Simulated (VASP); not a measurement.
Input of a VASP 6.6.1 run:

Contents of INCAR:

```
  ALGO = Normal
  EDIFF = 1E-6
  ENCUT = 500
  GGA = PS
  GGA_COMPAT = F
  ISIF = 2
  ISMEAR = 0
  LASPH = T
  LCHARG = F
  LREAL = F
  LWAVE = F
  NBANDS = 18
  NELM = 120
  PREC = Accurate
  SIGMA = 0.05
```

The input KPOINTS:

```
k-points
0
Gamma
  10 10 10
```

The input POSCAR:

```
BiS
1.0
    0.0000000000      2.9089437199      2.9089437199
    2.9089437199      0.0000000000      2.9089437199
    2.9089437199      2.9089437199      0.0000000000
Bi S
1 1
Direct
    0.5000000000      0.5000000000      0.5000000000
    0.0000000000      0.0000000000      0.0000000000
```

Potentials or basis: VASP PAW PBE potentials, release 64 (Bi_d, S).

Launch:

```sh
$ cat potpaw_PBE.64/Bi_d/POTCAR potpaw_PBE.64/S/POTCAR > POTCAR
$ mpirun -np 1 vasp_std > vasp.out
```

Problem. What does it give for the pressure?

Solution. 1.4 GPa.

Problem. Predict the band gap on the k mesh.

Solution. Zero (an odd number of electrons rules out a gap without spin polarisation).

Caveat: the PAW data sets were made with another functional, which shifts forces and pressure a little; spin-orbit coupling is left out, which moves the levels of the heavy elements; an odd number of electrons without spin polarisation forces a metal; a magnetic or distorted state may lie lower.

The PBEsol single point behind this (2 atoms in its input) took 20 s (wall time) on one MPI rank of Intel Xeon 8481C. The host was shared with other jobs, which can slow a run.
